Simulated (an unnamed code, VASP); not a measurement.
## HfGe: VASP beside the unnamed code

The input POSCAR:

```
HfGe
1.0
    3.5008378700      0.0000000000      0.0000000000
    0.0000000000      3.5008378700      0.0000000000
    0.0000000000      0.0000000000      3.5008378700
Hf Ge
1 1
Direct
    0.0000000000      0.0000000000      0.0000000000
    0.5000000000      0.5000000000      0.5000000000
```

INCAR.step1

```
  PREC = Accurate
  ENCUT = 620
  EDIFF = 1E-5
  ISMEAR = -1
  SIGMA = 0.05
  LREAL = F
  LASPH = T
  NELM = 120
  ALGO = Normal
  LWAVE = T
  LCHARG = F
  GGA = PE
  NBANDS = 19
  GGA_COMPAT = F
  IBRION = 2
  ISIF = 3
  EDIFFG = -0.005
  NELMIN = 4
  NSW = 100
  KPAR = 8
```

The input INCAR.step2:

```
  PREC = Accurate
  ENCUT = 620
  EDIFF = 1E-7
  ISMEAR = -1
  SIGMA = 0.05
  LREAL = F
  LASPH = T
  NELM = 120
  ALGO = Normal
  ISIF = 3
  LWAVE = F
  LCHARG = F
  GGA = PS
  LHFCALC = T
  AEXX = 0.25
  HFSCREEN = 0.207
  PRECFOCK = Normal
  IBRION = 2
  NSW = 60
  EDIFFG = -0.01
  ISTART = 1
  GGA_COMPAT = F
  NELMIN = 4
  KPAR = 8
```

The input KPOINTS:

```
Automatic mesh
0
Gamma
  4 4 4
```

The input input:

```
crystal:
  lattice:
    - [3.50083787, 0.0, 0.0]
    - [0.0, 3.50083787, 0.0]
    - [0.0, 0.0, 3.50083787]
  atoms:
    - { symbol: Hf, position: [0.0, 0.0, 0.0] }
    - { symbol: Ge, position: [0.5, 0.5, 0.5] }
hamiltonian:
  xc:
    exchange: hjs_pbesol
    correlation: pbesol
    exx: { coeff: 0.25, omega: 0.207 }
  pseudopotentials: { kind: paw }
kpoints:
  mp_grid: { grid: [4, 4, 4] }
scf:
  occupations: { method: fermi_dirac, width: 0.05 }
output:
  forces: true
  stress: true
  eigenvalues: true
relax:
  f_tol: 0.01
  max_steps: 40
  cell: { stress_tol: 0.05 }
```

Alike in both runs: task relaxation of cell and atoms; functional PBEsol-based screened hybrid with a share of 0.25 of exact exchange and HFSCREEN = 0.207; k mesh 4 × 4 × 4; occupations fermi-dirac, width 0.05 eV; no spin polarisation.

|  | VASP | unnamed code |
| --- | --- | --- |
| version | VASP 6.6.1 | unnamed code |
| potentials or method | VASP PAW PBE potentials, release 64 (Hf_pv, Ge_d) | unnamed-code PAW |
| plane-wave cutoff (eV) | 620 | 420 |
| valence electrons in the cell | 24 | 40 |

The unnamed code gave:

```
gap on the k mesh at the Fermi level, each at its own relaxed structure (eV)  : none
relaxed volume (Å³/atom)                                                      : 18.48
relaxed length of the cell vector where the two differ most in proportion (Å) : 3.331
```

**Question.** Estimate VASP's values.

**Answer.** gap on the k mesh at the Fermi level, each at its own relaxed structure (eV): none; relaxed volume (Å³/atom): 18.27; relaxed length of the cell vector where the two differ most in proportion (Å): 3.319.

VASP's potentials were made for PBE, not for PBEsol-based screened hybrid. A gap of «none» marks a metal or a gap that the smearing closes. VASP's potentials hold 24 valence electrons a cell and the unnamed code's 40, so a difference there can come from the potentials and not from the codes.

The k mesh is coarse, so the values compare programs but aren't converged. Neither program's run includes spin-orbit coupling. Noted on the unnamed code's run: the plane-wave basis is chosen anew once the cell has moved, so the energies of steps on either side of that aren't comparable.

How long it took:

|  | VASP | unnamed code |
| --- | --- | --- |
| wall time | not given | 32 s |
| run on | 8 cores (one MPI rank each) | 2 threads |
| processor | AMD EPYC 7R13 (Zen 3) | AMD EPYC 7R13 (Zen 3) |
| GPUs | none | 1 NVIDIA H100 GPU |
| launch command | `mpirun -np 8 vasp_std > vasp.out` | not recorded |

Each run was timed once on a host shared with other jobs, which can slow it. The unnamed code's time covers its whole relaxation, of 4 steps. The unnamed code was a development build. These times show the scale of the cost.
